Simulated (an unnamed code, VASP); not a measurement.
## Two plane-wave programs on CrRu3

```xyz
4
Lattice="3.8112 0.0000 0.0000 0.0000 3.8112 0.0000 0.0000 0.0000 3.8112" Properties=species:S:1:pos:R:3 pbc="T T T"
Ru    0.0000    1.9056    1.9056
Ru    1.9056    0.0000    1.9056
Ru    1.9056    1.9056    0.0000
Cr    0.0000    0.0000    0.0000
```

Alike in both runs: task single point; functional PBE; k mesh 5 × 5 × 5; occupations fermi-dirac, width 0.15 eV; no spin polarisation.

|  | VASP | unnamed code |
| --- | --- | --- |
| version | VASP 6.6.1 | unnamed code |
| potentials or method | VASP PAW PBE potentials, release 64 (Ru_pv, Cr_pv), cutoff 500 eV | PAW plane waves |
| valence electrons in the cell | 54 | 62 |

```tsv
	VASP	unnamed code	unnamed code less VASP
gap on the k mesh at the Fermi level (eV)	none	none	-
pressure (GPa)	-8.5	-8.3	+0.17
```

A gap of «none» marks a metal or a gap that the smearing closes. The functional is the same, so the differences come from potentials, cutoffs and numerics. VASP's potentials hold 54 valence electrons a cell and the unnamed code's 62, so a difference there can come from the potentials and not from the codes.

Cost of the runs:

- unnamed code: 1.2 s of wall time on 1 thread of an Intel Xeon Platinum 8375C (Ice Lake), started by `dft run input.yaml --threads 1 --pin off --max-ram 2560MiB --backend cpu --events-out ev --progress --plain --runs-dir out`.

Each run was timed once on a host shared with other jobs, which can slow it. A time includes anything else that the run computed. The unnamed code was a development build. These times show the scale of the cost.
